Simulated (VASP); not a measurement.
# InSb in VASP: further runs

The runs below take InSb through single point, with PBE+D3(BJ).

Everything below comes from runs of VASP 6.6.1. Logs are shortened: lines on timing, memory, paths and dates and some standing lists are left out, and cuts for length are marked.

## Step 1: The cell of the first run

The cell holds a slab with vacuum, 4 atoms: a = 4.645 Å, b = 4.645 Å, c = 19.049 Å, α = 90.00°, β = 90.00°, γ = 120.00°.

## Step 2: Single point, PBE+D3(BJ) (layers slid over each other)

Input file INCAR:

```
SYSTEM = InSb
  PREC = Accurate
  ENCUT = 400
  EDIFF = 1E-6
  ISMEAR = 0
  SIGMA = 0.05
  LREAL = .False.
  LASPH = .True.
  NELM = 120
  ALGO = Normal
  ISIF = 2
  LWAVE = .False.
  LCHARG = .True.
  LDIPOL = .True.
  IDIPOL = 3
  DIPOL = 0.5 0.5 0.377
  GGA = PE
  IVDW = 12
  LELF = .True.
  LVHAR = .True.
  LVACPOTAV = .True.
  NBANDS = 26
  GGA_COMPAT = .False.
  NELMDL = -8
```

Input file KPOINTS:

```
Automatic mesh
0
Gamma
  6 6 1
  0 0 0
```

Input file POSCAR:

```
InSb
1.0
    4.6453220953      0.0000000000      0.0000000000
   -2.3226610477      4.0229669433      0.0000000000
    0.0000000000      0.0000000000     19.0491157136
In Sb
2 2
Direct
    0.3333333333      0.6666666667      0.2768925307
    0.8888888889      1.2222222222      0.5170379487
    0.6666666667      0.3333333333      0.2362314381
    1.2222222222      0.8888888889      0.4763768562
```

Potentials or basis: VASP PAW PBE potentials, release 64 (In_d, Sb).

Launch:

```sh
cat potpaw_PBE.64/In_d/POTCAR potpaw_PBE.64/Sb/POTCAR > POTCAR
mpirun -np 1 vasp_std > vasp.out
```

OUTCAR:

```text
SYSTEM = InSb
   PREC = Accurate
   ENCUT = 400
   EDIFF = 1E-6
   ISMEAR = 0
   LREAL = .False.
   LASPH = .True.
   NELM = 120
   ISIF = 2
   GGA = PE
   IVDW = 12
   NELMDL = -8
 IVDW          = 12

 ion  position               nearest neighbor table
   1  0.333  0.667  0.277-   3 2.79   3 2.79   3 2.79
   2  0.889  0.222  0.517-   4 2.79   4 2.79   4 2.79
   3  0.667  0.333  0.236-   1 2.79   1 2.79   1 2.79
   4  0.222  0.889  0.476-   2 2.79   2 2.79   2 2.79

  LATTYP: Found a hexagonal cell.
 ALAT       =     4.6453220953
 C/A-ratio  =     4.1007093422

  Lattice vectors:

 A1 = (   4.6453220953,   0.0000000000,   0.0000000000)
 A2 = (  -2.3226610477,   4.0229669433,   0.0000000000)
 A3 = (   0.0000000000,   0.0000000000,  19.0491157136)

Analysis of symmetry for initial positions (statically):
=====================================================================
 Subroutine PRICEL returns:
 Original cell was already a primitive cell.

 Routine SETGRP: Setting up the symmetry group for a
 hexagonal supercell.

 Subroutine GETGRP returns: Found  1 space group operations
 (whereof  1 operations were pure point group operations)
 out of a pool of 24 trial point group operations.

The static configuration has the point symmetry C_1 .

Analysis of symmetry for dynamics (positions and initial velocities):
=====================================================================
 Subroutine PRICEL returns:
 Original cell was already a primitive cell.

 Routine SETGRP: Setting up the symmetry group for a
 hexagonal supercell.

 Subroutine GETGRP returns: Found  1 space group operations
 (whereof  1 operations were pure point group operations)
 out of a pool of 24 trial point group operations.

The dynamic configuration has the point symmetry C_1 .

 Subroutine INISYM returns: Found  1 space group operations
 (whereof  1 operations are pure point group operations),
 and found     1 'primitive' translations

----------------------------------------------------------------------------------------

                                     Primitive cell

  volume of cell :     355.9894

  direct lattice vectors                    reciprocal lattice vectors
     4.645322095  0.000000000  0.000000000     0.215270326  0.124286380  0.000000000
    -2.322661048  4.022966943  0.000000000     0.000000000  0.248572761  0.000000000
     0.000000000  0.000000000 19.049115714     0.000000000  0.000000000  0.052495875

  length of vectors
     4.645322095  4.645322095 19.049115714     0.248572761  0.248572761  0.052495875

  position of ions in fractional coordinates (direct lattice)
     0.333333333  0.666666667  0.276892531
     0.888888889  0.222222222  0.517037949
     0.666666667  0.333333333  0.236231438
     0.222222222  0.888888889  0.476376856

  ion indices of the primitive-cell ions
   primitive index   ion index
                 1           1
                 2           2
                 3           3
                 4           4

----------------------------------------------------------------------------------------

 KPOINTS: Automatic mesh

Automatic generation of k-mesh.
 Grid dimensions read from file:
 generate k-points for:    6    6    1

 Generating k-lattice:

  Cartesian coordinates                     Fractional coordinates (reciprocal lattice)
     0.035878388  0.020714397  0.000000000     0.166666667  0.000000000  0.000000000
     0.000000000  0.041428793  0.000000000     0.000000000  0.166666667  0.000000000
     0.000000000  0.000000000  0.052495875     0.000000000  0.000000000  1.000000000

  Length of vectors
     0.041428793  0.041428793  0.052495875

  Shift w.r.t. Gamma in fractional coordinates (k-lattice)
     0.000000000  0.000000000  0.000000000

 Subroutine IBZKPT returns following result:
 ===========================================

 Found     20 irreducible k-points:

 Following reciprocal coordinates:
            Coordinates               Weight
  0.000000  0.000000  0.000000      1.000000
  0.166667 -0.000000  0.000000      2.000000
  0.000000  0.166667  0.000000      2.000000
 -0.166667  0.166667  0.000000      2.000000
  0.333333 -0.000000  0.000000      2.000000
  0.000000  0.333333  0.000000      2.000000
[... 12 lines left out ...]
  0.500000 -0.166667  0.000000      2.000000
  0.333333  0.333333  0.000000      2.000000
   k-points           NKPTS =     20   k-points in BZ     NKDIM =     20   number of bands    NBANDS=     26
   number of dos      NEDOS =    301   number of ions     NIONS =      4
   total plane-waves  NPLWV = 113400
   dimension x,y,z NGX =    30 NGY =   30 NGZ =  126
   dimension x,y,z NGXF=    60 NGYF=   60 NGZF=  252
   ions per type =               2   2
   NGX,Y,Z   is equivalent  to a cutoff of  10.74, 10.74, 11.00 a.u.
   NGXF,Y,Z  is equivalent  to a cutoff of  21.47, 21.47, 21.99 a.u.
 SYSTEM =  InSb
   PREC   = accura    normal or accurate (medium, high low for compatibility)
   ISTART =      0    job   : 0-new  1-cont  2-samecut
   ICHARG =      2    charge: 1-file 2-atom 10-const
   ISPIN  =      1    spin polarized calculation?
   LNONCOLLINEAR =      F non collinear calculations
   LSORBIT =      F    spin-orbit coupling
   LASPH  =      T    aspherical Exc in radial PAW
   ENCUT  =  400.0 eV  29.40 Ry    5.42 a.u.   7.58  7.58 31.06*2*pi/ulx,y,z
   NELM   =    120;   NELMIN=  2; NELMDL= -8     # of ELM steps
   EDIFF  = 0.1E-05   stopping-criterion for ELM
   LREAL  =      F    real-space projection
   EDIFFG = 0.1E-04   stopping-criterion for IOM
   NSW    =      0    number of steps for IOM
   IBRION =     -1    ionic relax: 0-MD 1-quasi-New 2-CG
   NFREE  =      0    steps in history (QN), initial steepest desc. (CG)
   ISIF   =      2    stress and relaxation
   ISYM   =      2    0-nonsym 1-usesym 2-fastsym
   POTIM  = 0.5000    time-step for ionic-motion
   TEBEG  =    0.0;   TEEND  =   0.0 temperature during run
   PSTRESS=    0.0 pullay stress
   NELECT =      36.0000    total number of electrons
   NUPDOWN=      -1.0000    fix difference up-down
   EMIN   =  10.00;   EMAX   =-10.00  energy-range for DOS
   EFERMI =   0.00;   METHOD = LEGACY
   ISMEAR =     0;   SIGMA  =   0.05  broadening in eV -4-tet -1-fermi 0-gaus
   EFERMI_NEDOS =   21; number of points for ismear=-14 and -15
   IALGO  =     38    algorithm
   IMIX   =      4    mixing-type and parameters
     AMIX     =   0.40;   BMIX     =  1.00
     AMIX_MAG =   1.60;   BMIX_MAG =  1.00
  volume/ion in A,a.u.               =      89.00       600.58
  Fermi-wavevector in a.u.,A,eV,Ry     =   0.762717  1.441326  7.915011  0.581737
  Thomas-Fermi vector in A             =   1.862240
   LORBIT       =      0    0 simple, 1 ext, 2 COOP (PROOUT), +10 PAW based schemes
   GGA     = PE    functional components
   LHFCALC =     F    Hartree Fock is set to
   AEXX    =    0.0000 exact exchange contribution
   IVDW    =    12    specifies the selected vdW correction
   LEPSILON=     F    determine dielectric tensor
   LRPA    =     F    only Hartree local field effects (RPA)
 non-spin polarized calculation
 Gauss-broadening in eV      SIGMA  =   0.05
  energy-cutoff  :      400.00
  volume of cell :      355.99
 maximum number of plane-waves:      6493
   NGX = 15   NGY = 15   NGZ = 63

 number of electron      36.0000008 magnetization

 dipolmoment           0.000000      0.000000     -0.139518 electrons x Angstroem

 Free energy of the ion-electron system (eV)
  ---------------------------------------------------
  ext. energy  EPLUGINS =         0.00000000
  ---------------------------------------------------
  free energy    TOTEN  =       -12.45197190 eV

  energy without entropy =      -12.45163700  energy(sigma->0) =      -12.45180445

 E-fermi :  -0.7903     XC(G=0):  -4.1658

 val. band max:       -0.8608970242   @ k =   0.0000   0.0000   0.0000
 cond. band min:      -0.7271038026   @ k =   0.0000   0.0000   0.0000
 fundamental gap:      0.1337932216
 Fermi energy:        -0.7903306822

 k-point     1 :       0.0000    0.0000    0.0000
  band No.  band energies     occupation
      1     -15.7435      2.00000
      2     -15.6813      2.00000
      3     -15.6807      2.00000
      4     -15.6088      2.00000
      5     -15.6056      2.00000
      6     -15.0817      2.00000
[... 18 lines left out ...]
     25       3.1377      0.00000
     26       3.2456      0.00000

 k-point     2 :       0.1667   -0.0000    0.0000
  band No.  band energies     occupation
      1     -15.7390      2.00000
      2     -15.6866      2.00000
      3     -15.6802      2.00000
      4     -15.6100      2.00000
      5     -15.6013      2.00000
      6     -15.0775      2.00000
[... 18 lines left out ...]
     25       3.3273      0.00000
     26       3.4491      0.00000

 k-point     3 :       0.0000    0.1667    0.0000
  band No.  band energies     occupation
      1     -15.7393      2.00000
      2     -15.6869      2.00000
      3     -15.6798      2.00000
      4     -15.6085      2.00000
      5     -15.6026      2.00000
      6     -15.0774      2.00000
[... 18 lines left out ...]
     25       3.3175      0.00000
     26       3.4741      0.00000

 k-point     4 :      -0.1667    0.1667    0.0000
  band No.  band energies     occupation
      1     -15.7387      2.00000
      2     -15.6869      2.00000
      3     -15.6799      2.00000
      4     -15.6115      2.00000
      5     -15.6001      2.00000
      6     -15.0774      2.00000
[... 18 lines left out ...]
     25       3.3308      0.00000
     26       3.4743      0.00000
[... 380 lines left out ...]
      1     -15.7292      2.00000
      2     -15.6991      2.00000
      3     -15.6801      2.00000
      4     -15.6145      2.00000
      5     -15.5858      2.00000
      6     -15.0681      2.00000
[... 18 lines left out ...]
     25       4.3473      0.00000
     26       4.8203      0.00000

 k-point    19 :       0.5000   -0.1667    0.0000
  band No.  band energies     occupation
      1     -15.7276      2.00000
      2     -15.6998      2.00000
      3     -15.6802      2.00000
      4     -15.6162      2.00000
      5     -15.5850      2.00000
      6     -15.0681      2.00000
[... 18 lines left out ...]
     25       4.3611      0.00000
     26       4.7949      0.00000

 k-point    20 :       0.3333    0.3333    0.0000
  band No.  band energies     occupation
      1     -15.7231      2.00000
      2     -15.7026      2.00000
      3     -15.6814      2.00000
      4     -15.6154      2.00000
      5     -15.5849      2.00000
      6     -15.0636      2.00000
[... 18 lines left out ...]
     25       4.4403      0.00000
     26       4.7381      0.00000

------------------------ aborting loop because EDIFF is reached ----------------------------------------

 Edisp (eV)   -0.77890

 E8    (eV) :    -0.3854

  FORCE on cell =-STRESS in cart. coord.  units (eV):
  Direction    XX          YY          ZZ          XY          YZ          ZX
  --------------------------------------------------------------------------------------
  -------------------------------------------------------------------------------------
  Total      -0.10952    -0.01209    -0.93633     0.12137    -0.21033     0.16677
  in kB      -0.49290    -0.05441    -4.21408     0.54622    -0.94663     0.75057
  external pressure =       -1.59 kB  Pullay stress =        0.00 kB

 VOLUME and BASIS-vectors are now :
 -----------------------------------------------------------------------------
  energy-cutoff  :      400.00
  volume of cell :      355.99
      direct lattice vectors                 reciprocal lattice vectors
     4.645322095  0.000000000  0.000000000     0.215270326  0.124286380  0.000000000
    -2.322661048  4.022966943  0.000000000     0.000000000  0.248572761  0.000000000
     0.000000000  0.000000000 19.049115714     0.000000000  0.000000000  0.052495875

 POSITION                                       TOTAL-FORCE (eV/Angst)
 -----------------------------------------------------------------------------------
     -0.00000      2.68198      5.27456        -0.033279      0.021908      0.236498
      3.61303      0.89399      9.84912        -0.026504      0.029798     -0.011475
      2.32266      1.34099      4.50000        -0.013393      0.033044     -0.003129
     -1.03229      3.57597      9.07456         0.073176     -0.084750     -0.221894
 -----------------------------------------------------------------------------------
    total drift:                               -0.000860      0.000083     -0.000387

  FREE ENERGIE OF THE ION-ELECTRON SYSTEM (eV)
  ---------------------------------------------------
  free  energy   TOTEN  =       -13.2308745802 eV

  energy  without entropy=      -13.2305396793  energy(sigma->0) =      -13.23070713

 vacuum level on the upper side and lower side of the slab         2.909         4.260
```

Run time: 2.1 min. Hardware: 1 thread of AMD EPYC 9R45 (Zen 5), shared host; peak memory 0.36 GiB.

What came out:

```
Free energy                : -13.2309 eV
Largest force              : 0.249 eV/Å
Band gap on the k mesh     : 0.13 eV
Dispersion energy per atom : -0.195 eV
```

Forces in eV/Å, atoms in the order of the input:
```
In  -0.033  0.022  0.236
In  -0.027  0.030 -0.011
Sb  -0.013  0.033 -0.003
Sb   0.073 -0.085 -0.222
```

Levels at points of the mesh, in eV from the valence-band top:
```
           k point  band 15  band 16  band 17  band 18  band 19  band 20  band 21  band 22
(0.00, 0.00, 0.00)    -0.69    -0.68    -0.01     0.00     0.13     0.74     2.11     3.39
(0.50, 0.00, 0.00)    -1.85    -1.34    -1.13    -0.62     0.60     1.38     1.70     2.51
(0.00, 0.50, 0.00)    -1.84    -1.33    -1.13    -0.62     0.50     1.50     1.65     2.53
(0.50, 0.50, 0.00)    -1.84    -1.48    -1.16    -0.34     0.54     1.34     1.66     2.39
```

Caveat: the cell differs from its parent crystal (layers slid over each other); spin-orbit coupling is left out, which moves the levels of the heavy elements.

## Step 3: Single point, PBE+D3(BJ) (layers slid over each other)

Input file INCAR:

```
PREC = Accurate
ENCUT = 400
EDIFF = 1E-6
ISMEAR = 0
SIGMA = 0.05
LREAL = F
LASPH = T
NELM = 120
ALGO = Normal
ISIF = 2
LWAVE = F
LCHARG = F
LDIPOL = T
IDIPOL = 3
DIPOL = 0.5 0.5 0.377
GGA = PE
IVDW = 12
NBANDS = 26
GGA_COMPAT = F
NELMDL = -8
```

Input file KPOINTS:

```
regular mesh
0
Gamma
  6 6 1
```

Input file POSCAR:

```
InSb
1.0
    4.6453220953      0.0000000000      0.0000000000
   -2.3226610477      4.0229669433      0.0000000000
    0.0000000000      0.0000000000     19.0491157136
In Sb
2 2
Direct
    0.3333333333      0.6666666667      0.2768925307
    0.1111111111      1.4444444444      0.5170379487
    0.6666666667      0.3333333333      0.2362314381
    0.4444444444      1.1111111111      0.4763768562
```

Potentials or basis: VASP PAW PBE potentials, release 64 (In_d, Sb).

Launch:

```sh
cat potpaw_PBE.64/In_d/POTCAR potpaw_PBE.64/Sb/POTCAR > POTCAR
mpirun -np 1 vasp_std > vasp.out
```

Run time: 2 min. Hardware: 1 thread of AMD EPYC 9R45 (Zen 5), shared host; peak memory 0.36 GiB.

Results (log left out):

```yaml
Free_energy: -13.1679 eV
Largest_force: 0.218 eV/Å
Band_gap_on_the_k_mesh: 0.18 eV (least direct gap 0.20 eV)
Dispersion_energy_per_atom: -0.195 eV
```

Forces in eV/Å, atoms in the order of the input:
```
In  -0.018  0.007  0.155
In   0.002  0.048  0.046
Sb   0.028  0.082 -0.031
Sb  -0.012 -0.138 -0.169
```

Levels at points of the mesh, in eV from the valence-band top:
```csv
k point,band 15,band 16,band 17,band 18,band 19,band 20,band 21,band 22
"(0.00, 0.00, 0.00)",-0.62,-0.61,-0.03,-0.03,0.18,0.71,2.23,3.47
"(0.50, 0.00, 0.00)",-1.78,-1.35,-1.17,-0.49,0.76,1.12,1.82,2.41
"(0.00, 0.50, 0.00)",-1.78,-1.30,-1.17,-0.47,0.41,1.43,1.79,2.44
"(0.50, 0.50, 0.00)",-1.78,-1.40,-1.17,-0.35,0.55,1.28,1.77,2.37
```

Caveat: the cell differs from its parent crystal (layers slid over each other); spin-orbit coupling is left out, which moves the levels of the heavy elements.
